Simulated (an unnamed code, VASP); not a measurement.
# GaP: VASP beside the unnamed code

INCAR

```
SYSTEM = GaP
ALGO     = Normal         ! electronic algorithm
EDIFF    = 1E-6           ! SCF threshold, eV
ENCUT    = 500            ! plane-wave cutoff, eV
GGA      = PE             ! functional
GGA_COMPAT= .False.      
ISIF     = 2              ! what is computed and relaxed
ISMEAR   = -1             ! smearing method
LASPH    = .True.         ! aspherical terms in the spheres
LCHARG   = .True.         ! write CHGCAR
LELF     = .True.         ! ELF
LREAL    = .False.        ! projectors in reciprocal space
LVHAR    = .True.       
LWAVE    = .False.        ! write WAVECAR
NBANDS   = 16             ! bands
NELM     = 120            ! most SCF steps
PREC     = Accurate       ! precision mode
SIGMA    = 0.02           ! smearing width, eV
```

Contents of KPOINTS:

```
k-points
0
Gamma
  10 10 10
  0 0 0
```

The input POSCAR:

```
GaP
1.0
    0.0000000000      2.7252500000      2.7252500000
    2.7252500000      0.0000000000      2.7252500000
    2.7252500000      2.7252500000      0.0000000000
Ga P
1 1
Direct
    0.0000000000      0.0000000000      0.0000000000
    0.7481653059      0.7481653059      0.7518346941
```

Input for the unnamed code:

```yaml
crystal:
  lattice:
    - [0.0, 2.72525, 2.72525]
    - [2.72525, 0.0, 2.72525]
    - [2.72525, 2.72525, 0.0]
  atoms:
    - { symbol: Ga, position: [0.0, 0.0, 0.0] }
    - { symbol: P, position: [0.7481653059, 0.7481653059, 0.7518346941] }
hamiltonian:
  xc: pbe
kpoints:
  mp_grid: { grid: [10, 10, 10] }
scf:
  occupations: { method: fermi_dirac, width: 0.02 }
  convergence: { dr2_threshold: 1.0e-11 }
basis:
  ecutwfc: 600
output:
  forces: true
```

Alike in both runs: task single point; functional PBE; k mesh 10 × 10 × 10; occupations fermi-dirac, width 0.02 eV; no spin polarisation.

|  | VASP | unnamed code |
| --- | --- | --- |
| version | VASP 6.6.1 | unnamed code |
| potentials or method | VASP PAW PBE potentials, release 64 (Ga_d, P), cutoff 500 eV | scalar-relativistic, plane waves, PAW |
| valence electrons in the cell | 18 | 18 |

```tsv
	VASP	unnamed code	unnamed code less VASP
rms of the force components (eV/Å)	0.058	0.058	+0.0004
```

Atom by atom the forces differ by 0.000 eV/Å (rms over components).

Cost of the runs:

- unnamed code: 8.2 s of wall time on 2 threads of an Intel Xeon at 2.7 GHz, started by `dft run input.yaml --threads 2 --pin off --max-ram 4096MiB --backend cpu --events-out ev --progress --plain --runs-dir out`.

Each run was timed once on a host shared with other jobs, which can slow it. A time includes anything else that the run computed. The unnamed code was a development build. These times show the scale of the cost.
